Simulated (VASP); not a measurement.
A run of VASP 6.6.1 is set up as follows.

The input INCAR:

```
SYSTEM = LiTaBe2N3
ALGO     = Normal         ! electronic algorithm
EDIFF    = 1E-7           ! SCF threshold, eV
EDIFFG   = -0.08          ! ionic threshold
ENCUT    = 750            ! plane-wave cutoff, eV
GGA      = PE             ! functional
GGA_COMPAT= .FALSE.      
IBRION   = 2              ! ionic algorithm
ISIF     = 3              ! what is computed and relaxed
ISMEAR   = 0              ! smearing method
LASPH    = .TRUE.         ! aspherical terms in the spheres
LCHARG   = .FALSE.        ! write CHGCAR
LREAL    = .FALSE.        ! projectors in reciprocal space
LWAVE    = .FALSE.        ! write WAVECAR
NELM     = 120            ! most SCF steps
NELMIN   = 4            
NSW      = 36             ! ionic steps
PREC     = Accurate       ! precision mode
SIGMA    = 0.15           ! smearing width, eV
```

The input KPOINTS:

```
k-points
0
G
  3 3 3
  0 0 0
```

Contents of POSCAR:

```
LiTaBe2N3
1.0
    4.5819277100      0.0000000000      0.0000000000
   -2.2909638600      3.9680658000      0.0000000000
    0.0000000000      0.0000000000      4.9626473900
Li Ta Be N
1 1 2 3
Direct
    0.0000000000      0.0000000000      0.5000000000
    0.0000000000      0.0000000000      0.0000000000
    0.3333333300      0.6666666700      0.0000000000
    0.6666666700      0.3333333300      0.0000000000
    0.5000000000      0.0000000000      0.0000000000
    0.0000000000      0.5000000000      0.0000000000
    0.5000000000      0.5000000000      0.0000000000
```

Potentials or basis: VASP PAW PBE potentials, release 64 (Li_sv, Ta_pv, Be, N).

Command:

```sh
$ cat potpaw_PBE.64/Li_sv/POTCAR potpaw_PBE.64/Ta_pv/POTCAR potpaw_PBE.64/Be/POTCAR potpaw_PBE.64/N/POTCAR > POTCAR
$ mpirun -np 1 vasp_std > vasp.out
```

(1) What does it give for the relaxed volume?

(2) Estimate the relaxed cell.

(3) Predict the space group after relaxing (to 0.1 Å).

Answers

(1) 18.40 Å³/atom.

(2) a = 5.118 Å, b = 5.118 Å, c = 5.677 Å, α = 90.00°, β = 90.00°, γ = 120.00°.

(3) P6/mmm (No. 191).

Caveat: the k points lie up to 0.47 Å⁻¹ apart in the final cell, too coarse for converged energies and pressures of a metal; the volume moved by over 15 % at a fixed basis, so the end points are rough; an odd number of electrons without spin polarisation forces a metal; a magnetic or distorted state may lie lower.

Timing: the PBE cell relaxation behind this (7 atoms in its input) took 2.8 min of wall time on one MPI rank of Intel Xeon 8481C. The host was shared with other jobs, which can slow a run.
